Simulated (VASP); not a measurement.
# Ta4In (P6/mmm) in VASP: a series of runs

Runs on Ta4In. Level: PBE. Tasks: single point.

Program: VASP 6.6.1. These are calculated values, not measurements. Logs are shortened: lines on timing, memory, paths and dates and some standing lists are left out, and cuts for length are marked.

## 1. The cell of the first run

It takes space group P6/mmm (No. 191, hexagonal). The conventional cell has a = 4.813 Å, b = 4.813 Å, c = 5.457 Å, α = 90.00°, β = 90.00°, γ = 120.00°. Within 3.6 Å of Ta (site symmetry 3m) lie 5 Ta at 2.70 to 2.78 Å and 3 In at 3.10 Å. In (site symmetry 6/mmm) has 12 Ta at 3.10 Å within 4.1 Å.

The cell was generated, and may not be a known phase.

## 2. Single point, PBE

Input file INCAR:

```
  PREC = Accurate
  ENCUT = 500
  EDIFF = 1E-6
  ISMEAR = 0
  SIGMA = 0.2
  LREAL = False
  LASPH = True
  NELM = 120
  ALGO = Normal
  ISIF = 2
  LWAVE = False
  LCHARG = False
  GGA = PE
  NBANDS = 36
  GGA_COMPAT = False
```

Input file KPOINTS:

```
Automatic mesh
0
Gamma
  5 5 3
```

Input file POSCAR:

```
Ta4In
1.0
    4.8133734796      0.0000000000      0.0000000000
   -2.4066867398      4.1685037112      0.0000000000
    0.0000000000      0.0000000000      5.4570011230
Ta In
4 1
Direct
    0.3333333333      0.6666666667      0.2525238501
    0.3333333333      0.6666666667      0.7474761499
    0.6666666667      0.3333333333      0.7474761499
    0.6666666667      0.3333333333      0.2525238501
    0.0000000000      0.0000000000      0.0000000000
```

Potentials or basis: VASP PAW PBE potentials, release 64 (Ta_pv, In_d).

Launch:

```bash
> cat potpaw_PBE.64/Ta_pv/POTCAR potpaw_PBE.64/In_d/POTCAR > POTCAR
> mpirun -np 1 vasp_std > vasp.out
```

OUTCAR:

```text
PREC = Accurate
   ENCUT = 500
   EDIFF = 1E-6
   ISMEAR = 0
   LREAL = False
   LASPH = True
   NELM = 120
   ISIF = 2
   GGA = PE

 ion  position               nearest neighbor table
   1  0.333  0.667  0.253-   2 2.70   2 2.76   4 2.78   4 2.78   4 2.78   5 3.10   5 3.10   5 3.10

   2  0.333  0.667  0.747-   1 2.70   1 2.76   3 2.78   3 2.78   3 2.78   5 3.10   5 3.10   5 3.10

   3  0.667  0.333  0.747-   4 2.70   4 2.76   2 2.78   2 2.78   2 2.78   5 3.10   5 3.10   5 3.10

   4  0.667  0.333  0.253-   3 2.70   3 2.76   1 2.78   1 2.78   1 2.78   5 3.10   5 3.10   5 3.10

   5  0.000  0.000  0.000-   1 3.10   2 3.10   3 3.10   4 3.10   1 3.10   2 3.10   3 3.10   4 3.10
                             3 3.10   4 3.10   1 3.10   2 3.10

  LATTYP: Found a hexagonal cell.
 ALAT       =     4.8133734796
 C/A-ratio  =     1.1337165392

  Lattice vectors:

 A1 = (   4.8133734796,   0.0000000000,   0.0000000000)
 A2 = (  -2.4066867398,   4.1685037112,   0.0000000000)
 A3 = (   0.0000000000,   0.0000000000,   5.4570011230)

Analysis of symmetry for initial positions (statically):
=====================================================================
 Subroutine PRICEL returns:
 Original cell was already a primitive cell.

 Routine SETGRP: Setting up the symmetry group for a
 hexagonal supercell.

 Subroutine GETGRP returns: Found 24 space group operations
 (whereof 24 operations were pure point group operations)
 out of a pool of 24 trial point group operations.

The static configuration has the point symmetry D_6h.

Analysis of symmetry for dynamics (positions and initial velocities):
=====================================================================
 Subroutine PRICEL returns:
 Original cell was already a primitive cell.

 Routine SETGRP: Setting up the symmetry group for a
 hexagonal supercell.

 Subroutine GETGRP returns: Found 24 space group operations
 (whereof 24 operations were pure point group operations)
 out of a pool of 24 trial point group operations.

The dynamic configuration has the point symmetry D_6h.

 Subroutine INISYM returns: Found 24 space group operations
 (whereof 24 operations are pure point group operations),
 and found     1 'primitive' translations

----------------------------------------------------------------------------------------

                                     Primitive cell

  volume of cell :     109.4924

  direct lattice vectors                    reciprocal lattice vectors
     4.813373480  0.000000000  0.000000000     0.207754500  0.119947116  0.000000000
    -2.406686740  4.168503711  0.000000000     0.000000000  0.239894233  0.000000000
     0.000000000  0.000000000  5.457001123     0.000000000  0.000000000  0.183250833

  length of vectors
     4.813373480  4.813373480  5.457001123     0.239894233  0.239894233  0.183250833

  position of ions in fractional coordinates (direct lattice)
     0.333333333  0.666666667  0.252523850
     0.333333333  0.666666667  0.747476150
     0.666666667  0.333333333  0.747476150
     0.666666667  0.333333333  0.252523850
     0.000000000  0.000000000  0.000000000

  ion indices of the primitive-cell ions
   primitive index   ion index
                 1           1
                 2           2
                 3           3
                 4           4
                 5           5

----------------------------------------------------------------------------------------

 KPOINTS: Automatic mesh

Automatic generation of k-mesh.
 Grid dimensions read from file:
 generate k-points for:    5    5    3

 Generating k-lattice:

  Cartesian coordinates                     Fractional coordinates (reciprocal lattice)
     0.041550900  0.023989423  0.000000000     0.200000000  0.000000000  0.000000000
     0.000000000  0.047978847  0.000000000     0.000000000  0.200000000  0.000000000
     0.000000000  0.000000000  0.061083611     0.000000000  0.000000000  0.333333333

  Length of vectors
     0.047978847  0.047978847  0.061083611

  Shift w.r.t. Gamma in fractional coordinates (k-lattice)
     0.000000000  0.000000000  0.000000000

 Subroutine IBZKPT returns following result:
 ===========================================

 Found     10 irreducible k-points:

 Following reciprocal coordinates:
            Coordinates               Weight
  0.000000  0.000000  0.000000      1.000000
  0.200000 -0.000000  0.000000      6.000000
  0.400000 -0.000000  0.000000      6.000000
  0.200000  0.200000  0.000000      6.000000
  0.400000  0.200000  0.000000      6.000000
  0.000000  0.000000  0.333333      2.000000
  0.200000 -0.000000  0.333333     12.000000
  0.400000 -0.000000  0.333333     12.000000
  0.200000  0.200000  0.333333     12.000000
  0.400000  0.200000  0.333333     12.000000
   k-points           NKPTS =     10   k-points in BZ     NKDIM =     10   number of bands    NBANDS=     36
   number of dos      NEDOS =    301   number of ions     NIONS =      5
   total plane-waves  NPLWV =  51840
   dimension x,y,z NGX =    36 NGY =   36 NGZ =   40
   dimension x,y,z NGXF=    72 NGYF=   72 NGZF=   80
   ions per type =               4   1
   NGX,Y,Z   is equivalent  to a cutoff of  12.43, 12.43, 12.19 a.u.
   NGXF,Y,Z  is equivalent  to a cutoff of  24.87, 24.87, 24.37 a.u.
 SYSTEM =  unknown system
   PREC   = accura    normal or accurate (medium, high low for compatibility)
   ISTART =      0    job   : 0-new  1-cont  2-samecut
   ICHARG =      2    charge: 1-file 2-atom 10-const
   ISPIN  =      1    spin polarized calculation?
   LNONCOLLINEAR =      F non collinear calculations
   LSORBIT =      F    spin-orbit coupling
   LASPH  =      T    aspherical Exc in radial PAW
   ENCUT  =  500.0 eV  36.75 Ry    6.06 a.u.   8.78  8.78  9.95*2*pi/ulx,y,z
   NELM   =    120;   NELMIN=  2; NELMDL= -5     # of ELM steps
   EDIFF  = 0.1E-05   stopping-criterion for ELM
   LREAL  =      F    real-space projection
   EDIFFG = 0.1E-04   stopping-criterion for IOM
   NSW    =      0    number of steps for IOM
   IBRION =     -1    ionic relax: 0-MD 1-quasi-New 2-CG
   NFREE  =      0    steps in history (QN), initial steepest desc. (CG)
   ISIF   =      2    stress and relaxation
   ISYM   =      2    0-nonsym 1-usesym 2-fastsym
   POTIM  = 0.5000    time-step for ionic-motion
   TEBEG  =    0.0;   TEEND  =   0.0 temperature during run
   PSTRESS=    0.0 pullay stress
   NELECT =      57.0000    total number of electrons
   NUPDOWN=      -1.0000    fix difference up-down
   EMIN   =  10.00;   EMAX   =-10.00  energy-range for DOS
   EFERMI =   0.00;   METHOD = LEGACY
   ISMEAR =     0;   SIGMA  =   0.20  broadening in eV -4-tet -1-fermi 0-gaus
   EFERMI_NEDOS =   21; number of points for ismear=-14 and -15
   IALGO  =     38    algorithm
   IMIX   =      4    mixing-type and parameters
     AMIX     =   0.40;   BMIX     =  1.00
     AMIX_MAG =   1.60;   BMIX_MAG =  1.00
  volume/ion in A,a.u.               =      21.90       147.78
  Fermi-wavevector in a.u.,A,eV,Ry     =   1.316958  2.488689 23.597642  1.734378
  Thomas-Fermi vector in A             =   2.447033
   LORBIT       =      0    0 simple, 1 ext, 2 COOP (PROOUT), +10 PAW based schemes
   GGA     = PE    functional components
   LHFCALC =     F    Hartree Fock is set to
   AEXX    =    0.0000 exact exchange contribution
   IVDW    =     0    specifies the selected vdW correction
   LEPSILON=     F    determine dielectric tensor
   LRPA    =     F    only Hartree local field effects (RPA)
 non-spin polarized calculation
 Gauss-broadening in eV      SIGMA  =   0.20
  energy-cutoff  :      500.00
  volume of cell :      109.49
 maximum number of plane-waves:      2793
 NGX is ok and might be reduce to    36

 number of electron      57.0000004 magnetization

 Free energy of the ion-electron system (eV)
  ---------------------------------------------------
  ext. energy  EPLUGINS =         0.00000000
  ---------------------------------------------------
  free energy    TOTEN  =       -45.49098657 eV

  energy without entropy =      -45.31699281  energy(sigma->0) =      -45.40398969

 E-fermi :   4.9887     XC(G=0): -11.3383

 val. band max:        4.9656222686   @ k =   0.2000  -0.0000   0.0000
 cond. band min:       5.0251195068   @ k =   0.4000   0.2000   0.3333
 fundamental gap:      0.0594972382
 Fermi energy:         4.9886649119

 k-point     1 :       0.0000    0.0000    0.0000
  band No.  band energies     occupation
      1     -29.6134      2.00000
      2     -29.4040      2.00000
      3     -29.2958      2.00000
      4     -29.2958      2.00000
      5     -29.1409      2.00000
      6     -29.1409      2.00000
[... 28 lines left out ...]
     35       8.3825      0.00000
     36       8.3940      0.00000

 k-point     2 :       0.2000   -0.0000    0.0000
  band No.  band energies     occupation
      1     -29.5959      2.00000
      2     -29.4218      2.00000
      3     -29.3165      2.00000
      4     -29.2502      2.00000
      5     -29.1603      2.00000
      6     -29.0970      2.00000
[... 28 lines left out ...]
     35       8.3064      0.00000
     36       8.4810      0.00000

 k-point     3 :       0.4000   -0.0000    0.0000
  band No.  band energies     occupation
      1     -29.5552      2.00000
      2     -29.4630      2.00000
      3     -29.3474      2.00000
      4     -29.1895      2.00000
      5     -29.1548      2.00000
      6     -29.0038      2.00000
[... 28 lines left out ...]
     35       8.6478      0.00000
     36       8.8038      0.00000

 k-point     4 :       0.2000    0.2000    0.0000
  band No.  band energies     occupation
      1     -29.5653      2.00000
      2     -29.4527      2.00000
      3     -29.3516      2.00000
      4     -29.1925      2.00000
      5     -29.1580      2.00000
      6     -29.0090      2.00000
[... 28 lines left out ...]
     35       8.1527      0.00000
     36       8.5069      0.00000

 k-point     5 :       0.4000    0.2000    0.0000
  band No.  band energies     occupation
      1     -29.5305      2.00000
      2     -29.4877      2.00000
      3     -29.3743      2.00000
      4     -29.2131      2.00000
      5     -29.0566      2.00000
      6     -28.9113      2.00000
[... 28 lines left out ...]
     35       8.6721      0.00000
     36       8.9698      0.00000

 k-point     6 :       0.0000    0.0000    0.3333
  band No.  band energies     occupation
      1     -29.3287      2.00000
      2     -29.2577      2.00000
      3     -29.2577      2.00000
      4     -29.1799      2.00000
      5     -29.1799      2.00000
      6     -29.1352      2.00000
[... 28 lines left out ...]
     35       7.0663      0.00000
     36       7.0663      0.00000

 k-point     7 :       0.2000   -0.0000    0.3333
  band No.  band energies     occupation
      1     -29.3126      2.00000
      2     -29.2781      2.00000
      3     -29.2127      2.00000
      4     -29.1997      2.00000
      5     -29.1547      2.00000
      6     -29.1324      2.00000
[... 28 lines left out ...]
     35       7.1100      0.00000
     36       7.6497      0.00000

 k-point     8 :       0.4000   -0.0000    0.3333
  band No.  band energies     occupation
      1     -29.3087      2.00000
      2     -29.2751      2.00000
      3     -29.2293      2.00000
      4     -29.1906      2.00000
      5     -29.1180      2.00000
      6     -29.0408      2.00000
[... 28 lines left out ...]
     35       7.7991      0.00000
     36       8.4374      0.00000

 k-point     9 :       0.2000    0.2000    0.3333
  band No.  band energies     occupation
      1     -29.3125      2.00000
      2     -29.2845      2.00000
      3     -29.2326      2.00000
      4     -29.1811      2.00000
      5     -29.1217      2.00000
      6     -29.0455      2.00000
[... 28 lines left out ...]
     35       7.7284      0.00000
     36       7.9936      0.00000

 k-point    10 :       0.4000    0.2000    0.3333
  band No.  band energies     occupation
      1     -29.3347      2.00000
      2     -29.2538      2.00000
      3     -29.2524      2.00000
      4     -29.2131      2.00000
      5     -29.0214      2.00000
      6     -28.9472      2.00000
[... 28 lines left out ...]
     35       8.0425      0.00000
     36       8.2762      0.00000

------------------------ aborting loop because EDIFF is reached ----------------------------------------

  FORCE on cell =-STRESS in cart. coord.  units (eV):
  Direction    XX          YY          ZZ          XY          YZ          ZX
  --------------------------------------------------------------------------------------
  -------------------------------------------------------------------------------------
  Total        0.0328540      0.0328540     -0.2531796      0.0000000     -0.0000000      0.0000000
  in kB        0.4807454      0.4807454     -3.7047211      0.0000000     -0.0000000      0.0000000
  external PRESSURE =      -0.9144101 kB  Pullay stress =       0.0000000 kB

 VOLUME and BASIS-vectors are now :
 -----------------------------------------------------------------------------
  energy-cutoff  :      500.00
  volume of cell :      109.49
      direct lattice vectors                 reciprocal lattice vectors
     4.813373480  0.000000000  0.000000000     0.207754500  0.119947116  0.000000000
    -2.406686740  4.168503711  0.000000000     0.000000000  0.239894233  0.000000000
     0.000000000  0.000000000  5.457001123     0.000000000  0.000000000  0.183250833

 POSITION                                       TOTAL-FORCE (eV/Angst)
 -----------------------------------------------------------------------------------
     -0.00000      2.77900      1.37802         0.000000     -0.000000     -0.013391
     -0.00000      2.77900      4.07898         0.000000     -0.000000      0.013391
      2.40669      1.38950      4.07898        -0.000000      0.000000      0.013391
      2.40669      1.38950      1.37802        -0.000000      0.000000     -0.013391
      0.00000      0.00000      0.00000        -0.000000     -0.000000      0.000000
 -----------------------------------------------------------------------------------
    total drift:                                0.000000      0.000000     -0.000000

  FREE ENERGIE OF THE ION-ELECTRON SYSTEM (eV)
  ---------------------------------------------------
  free  energy   TOTEN  =       -45.4909865727 eV

  energy  without entropy=      -45.3169928083  energy(sigma->0) =      -45.40398969
```

It took 41 s on 1 thread of Intel Xeon 8481C, shared host; peak memory 0.22 GiB.

Results:

| Quantity | Value |
| --- | --- |
| Free energy | -45.4910 eV |
| Pressure | -0.1 GPa |
| Largest force | 0.013 eV/Å |
| Band gap on the k mesh | zero (an odd number of electrons rules out a gap without spin polarisation) |

Forces in eV/Å, atoms in the order of the input:
```
Ta   0.000  0.000 -0.013
Ta   0.000  0.000  0.013
Ta   0.000  0.000  0.013
Ta   0.000  0.000 -0.013
In   0.000  0.000  0.000
```

Caveat: the k points lie up to 0.38 Å⁻¹ apart, too coarse for converged energies and pressures of a metal; spin-orbit coupling is left out, which moves the levels of the heavy elements.

## 3. Single point, PBE

This run uses another cell than the first one, of 31.38 Å³/atom.

Input file INCAR:

```
PREC = Accurate ; ENCUT = 500
EDIFF = 1E-6 ; ISMEAR = 0
SIGMA = 0.2 ; LREAL = F
LASPH = T ; NELM = 120
ALGO = Normal ; ISIF = 2
LWAVE = F ; LCHARG = F
GGA = PE ; NBANDS = 36
GGA_COMPAT = F
```

Input file KPOINTS:

```
regular mesh
0
Gamma
  5 5 2
```

Input file POSCAR:

```
Ta4In
1.0
    4.6337319804      0.0000000000      0.0000000000
   -2.3168659902      4.0129296094      0.0000000000
    0.0000000000      0.0000000000      8.4376301793
Ta In
4 1
Direct
    0.0000000000      0.0000000000      0.3507081998
    0.0000000000      0.0000000000      0.6492918002
    0.3333333333      0.6666666667      0.5000000000
    0.6666666667      0.3333333333      0.5000000000
    0.0000000000      0.0000000000      0.0000000000
```

Potentials or basis: VASP PAW PBE potentials, release 64 (Ta_pv, In_d).

Launch:

```bash
> cat potpaw_PBE.64/Ta_pv/POTCAR potpaw_PBE.64/In_d/POTCAR > POTCAR
> mpirun -np 1 vasp_std > vasp.out
```

Wall time 36 s (1 thread of Intel Xeon 8481C, shared host); peak memory 0.28 GiB.

Results (log left out):

| Quantity | Value |
| --- | --- |
| Free energy | -43.8943 eV |
| Pressure | 0.1 GPa |
| Largest force | 0.015 eV/Å |
| Band gap on the k mesh | zero (an odd number of electrons rules out a gap without spin polarisation) |

Forces on the atoms (eV/Å):
```
Ta   0.000  0.000 -0.015
Ta   0.000  0.000  0.015
Ta   0.000  0.000  0.000
Ta   0.000  0.000  0.000
In   0.000  0.000  0.000
```

Stress tensor (GPa, compression positive):
```
0.10 0.00 0.00
0.00 0.10 0.00
0.00 0.00 0.19
```

Levels at points of the mesh, in eV from the Fermi level:
```tsv
k point	band 26	band 27	band 28	band 29	band 30	band 31
(0.00, 0.00, 0.00)	-0.73	-0.73	0.02	0.76	1.10	1.10
(0.00, 0.00, 0.50)	-1.71	-0.73	-0.73	1.10	1.10	1.73
```

Caveat: the k points lie up to 0.37 Å⁻¹ apart, too coarse for converged energies and pressures of a metal; spin-orbit coupling is left out, which moves the levels of the heavy elements.

## 4. Single point, PBE

This run uses another cell than the first one, of 21.58 Å³/atom.

Input file INCAR:

```
SYSTEM = Ta4In
PREC = Accurate
ENCUT = 500
EDIFF = 1E-6
ISMEAR = 0
SIGMA = 0.2
LREAL = .False.
LASPH = .True.
NELM = 120
ALGO = Normal
ISIF = 2
LWAVE = .False.
LCHARG = .True.
GGA = PE
LELF = .True.
LVHAR = .True.
NBANDS = 36
GGA_COMPAT = .False.
```

Input file KPOINTS:

```
Automatic mesh
0
Gamma
  5 5 2
  0 0 0
```

Input file POSCAR:

```
Ta4In
1.0
    4.6827873302      0.0000000000      0.0000000000
   -2.3413936651      4.0554127885      0.0000000000
    0.0000000000      0.0000000000      5.6810586684
Ta In
4 1
Direct
    0.3333333333      0.6666666667      0.7550566322
    0.3333333333      0.6666666667      0.2449433678
    0.6666666667      0.3333333333      0.2449433678
    0.6666666667      0.3333333333      0.7550566322
    0.0000000000      0.0000000000      0.5000000000
```

Launch:

```bash
> cat potpaw_PBE.64/Ta_pv/POTCAR potpaw_PBE.64/In_d/POTCAR > POTCAR
> mpirun -np 1 vasp_std > vasp.out
```

Wall time 43 s (1 thread of Intel Xeon 8481C, shared host); peak memory 0.23 GiB.

Results (log left out):

- Free energy: -45.5146 eV
- Pressure: 0.3 GPa
- Largest force: 0.018 eV/Å
- Band gap on the k mesh: zero (an odd number of electrons rules out a gap without spin polarisation)

Forces in eV/Å, atoms in the order of the input:
```
Ta   0.000  0.000  0.018
Ta   0.000  0.000 -0.018
Ta   0.000  0.000 -0.018
Ta   0.000  0.000  0.018
In   0.000  0.000  0.000
```

Stress tensor (GPa, compression positive):
```
 0.45  0.00  0.00
 0.00  0.45  0.00
 0.00  0.00 -0.06
```

Levels at points of the mesh, in eV from the Fermi level:
| k point | band 25 | band 26 | band 27 | band 28 | band 29 | band 30 | band 31 | band 32 | band 33 | band 34 |
| --- | --- | --- | --- | --- | --- | --- | --- | --- | --- | --- |
| (0.00, 0.00, 0.00) | -1.42 | -1.25 | 0.20 | 0.20 | 0.83 | 0.83 | 1.11 | 1.11 | 1.49 | 1.49 |
| (0.00, 0.00, 0.50) | -0.86 | -0.79 | -0.79 | 0.10 | 0.10 | 1.35 | 1.35 | 1.54 | 1.54 | 1.56 |

Caveat: the k points lie up to 0.55 Å⁻¹ apart, too coarse for converged energies and pressures of a metal; spin-orbit coupling is left out, which moves the levels of the heavy elements.

## 5. The runs side by side

```tsv
cell	k mesh	gap on the mesh (eV)	pressure (GPa)	largest force (eV/Å)
a = 4.813, b = 4.813, c = 5.457 Å, angles 90.0, 90.0, 120.0°, 5 atoms, atomic positions A	5 × 5 × 3	none	-0.1	0.01
a = 4.634, b = 4.634, c = 8.438 Å, angles 90.0, 90.0, 120.0°, 5 atoms, atomic positions B	5 × 5 × 2	none	0.1	0.01
a = 4.683, b = 4.683, c = 5.681 Å, angles 90.0, 90.0, 120.0°, 5 atoms, atomic positions C	5 × 5 × 2	none	0.3	0.02
```

Alike in all rows: task single point; level PBE; potentials or basis VASP PAW PBE potentials, release 64 (Ta_pv, In_d); no spin polarisation; cutoff (eV) 500; smearing gaussian 0.2 eV.

Caveats: all runs use coarse meshes; spin-orbit coupling is left out, which moves the levels of the heavy elements.

Absolute energies hang on the potentials; compare differences alone.

The gap in the log of VASP goes by the Fermi energy; the results here count the filled bands.